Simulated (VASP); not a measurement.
Input of a VASP 6.6.1 run:

Contents of INCAR:

```
SYSTEM = In3Ga4Sn9
PREC = Accurate ; ENCUT = 400
EDIFF = 1E-6 ; ISMEAR = -1
SIGMA = 0.062 ; LREAL = .FALSE.
LASPH = .TRUE. ; NELM = 120
ALGO = Normal ; ISIF = 2
LWAVE = .FALSE. ; LCHARG = .FALSE.
GGA = PE ; ISYM = 0
NBANDS = 122 ; GGA_COMPAT = .FALSE.
```

KPOINTS

```
Automatic mesh
0
Gamma
  1 1 1
  0.25 0.25 0.25
```

The input POSCAR:

```
In3Ga4Sn9
1.0
    7.6657200000      0.3808630000     -0.1746800000
    0.3808630000      7.4897890000      0.1940520000
   -0.1746800000      0.1940520000      7.6861450000
Sn Ga In
9 4 3
Direct
    0.6232469624      0.1328953008      0.6153687161
    0.5518503916     -0.0285789332      0.1391626134
    0.9670928911      0.4944059192      0.5681316614
    0.3741364109      0.7287027780      0.3669904636
    0.7477129992      0.2861908793      0.2853332320
    0.7368671322      0.8168352179      0.8612801922
    0.2386479599      0.7687253082      0.9592710445
    0.9595211361      0.6913676777      0.2031356254
    0.1707910548      0.1119133581      0.1912815554
    0.0116708114      0.5372597267      0.9035466196
    0.2223152047      0.2104174201      0.5199755012
    0.3511322268      0.4234605921      0.1110591073
    0.3159941571      0.1282903897      0.8488424109
    0.3695561996      0.5059809612      0.6989625436
    0.9400312319      0.1735815325      0.8839993016
    0.9926468604      0.9135896485      0.5009009920
```

Potentials or basis: VASP PAW PBE potentials, release 64 (Sn_d, Ga_d, In_d).

Run with:

```bash
$ cat potpaw_PBE.64/Sn_d/POTCAR potpaw_PBE.64/Ga_d/POTCAR potpaw_PBE.64/In_d/POTCAR > POTCAR
$ mpirun -np 1 vasp_std > vasp.out
```

**Question.** Estimate the largest force.

**Answer.** 1.322 eV/Å.

**Question.** Estimate the pressure.

**Answer.** 3.4 GPa.

**Question.** Predict the band gap on the k mesh.

**Answer.** Zero (an odd number of electrons rules out a gap without spin polarisation).

Forces in eV/Å, atoms in the order of the input:
```
Sn  -0.014 -0.067  0.242
Sn   0.093  0.384  0.311
Sn  -0.101  0.021 -0.394
Sn  -0.132 -0.495 -0.514
Sn   0.184 -0.109 -0.586
Sn   0.066  0.132 -0.819
Sn   0.439  1.234 -0.175
Sn   0.269  0.208  0.179
Sn  -0.559  0.047  0.504
Ga  -0.271 -1.050  0.035
Ga  -0.215  0.090  0.166
Ga   0.166 -0.332  0.433
Ga   0.551  0.288  0.104
In   0.053 -0.556  0.191
In  -0.735 -0.017  0.081
In   0.206  0.222  0.240
```

Caveat: the k points lie up to 0.84 Å⁻¹ apart, too coarse for converged energies and pressures of a metal; the atoms stand as in a frame of molecular dynamics; spin-orbit coupling is left out, which moves the levels of the heavy elements.

Cost: the PBE single point behind this (16 atoms in its input) took 2.3 min of wall time on one MPI rank of Intel Xeon 8481C. The host was shared with other jobs, which can slow a run.
